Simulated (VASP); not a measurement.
Input of a VASP 6.6.1 run:

File INCAR:

```
SYSTEM = HfMoN
ALGO = Normal
DIPOL = 0.5 0.5 0.460
EDIFF = 1E-6
ENCUT = 520
GGA = PE
GGA_COMPAT = .FALSE.
IDIPOL = 3
ISIF = 2
ISMEAR = 1
LASPH = .TRUE.
LCHARG = .FALSE.
LDIPOL = .TRUE.
LREAL = .FALSE.
LWAVE = .FALSE.
NBANDS = 70
NELM = 120
NELMDL = -8
PREC = Accurate
SIGMA = 0.1
```

The input KPOINTS:

```
k-points
0
G
  10 10 1
  0 0 0
```

File POSCAR:

```
HfMoN
1.0
    3.2158941626      0.0000000000      0.0000000000
    0.0000000000      3.2158941626      0.0000000000
    0.0000000000      0.0000000000     26.6698815289
Hf N Mo
4 4 4
Direct
    0.0000000000      0.0000000000      0.2249728779
    0.5000000000      0.5000000000      0.3101436853
    0.0000000000      0.0000000000      0.3937687932
    0.5000000000      0.5000000000      0.4848040124
    0.5000000000      0.5000000000      0.2249728779
    0.0000000000      0.0000000000      0.3039263649
    0.5000000000      0.5000000000      0.3993984251
    0.0000000000      0.0000000000      0.4751091940
    0.5000000000      0.5000000000      0.5963293060
    0.0000000000      0.0000000000      0.6444801574
    0.5000000000      0.5000000000      0.7097283483
    0.0000000000      0.0000000000      0.7578035411
```

Potentials or basis: VASP PAW PBE potentials, release 64 (Hf_pv, N, Mo_sv).

Launch:

```console
$ cat potpaw_PBE.64/Hf_pv/POTCAR potpaw_PBE.64/N/POTCAR potpaw_PBE.64/Mo_sv/POTCAR > POTCAR
$ mpirun -np 1 vasp_std > vasp.out
```

Q: What does it give for the largest force?

A: 1.021 eV/Å.

Q: Predict the band gap on the k mesh.

A: Zero (bands 58 and 59 overlap by 1.19 eV).

Forces in eV/Å, atoms in the order of the input:
```
Hf   0.000  0.000  1.021
Hf   0.000  0.000 -0.026
Hf   0.000  0.000  0.032
Hf   0.000  0.000 -0.104
N    0.000  0.000 -0.862
N    0.000  0.000 -0.004
N    0.000  0.000 -0.001
N    0.000  0.000 -0.051
Mo   0.000  0.000 -0.044
Mo   0.000  0.000  0.022
Mo   0.000  0.000 -0.017
Mo   0.000  0.000  0.034
```

Caveat: spin-orbit coupling is left out, which moves the levels of the heavy elements.

The PBE single point behind this (12 atoms in its input) took 53 min of wall time on one MPI rank of Intel Xeon 8259CL. The host was shared with other jobs.
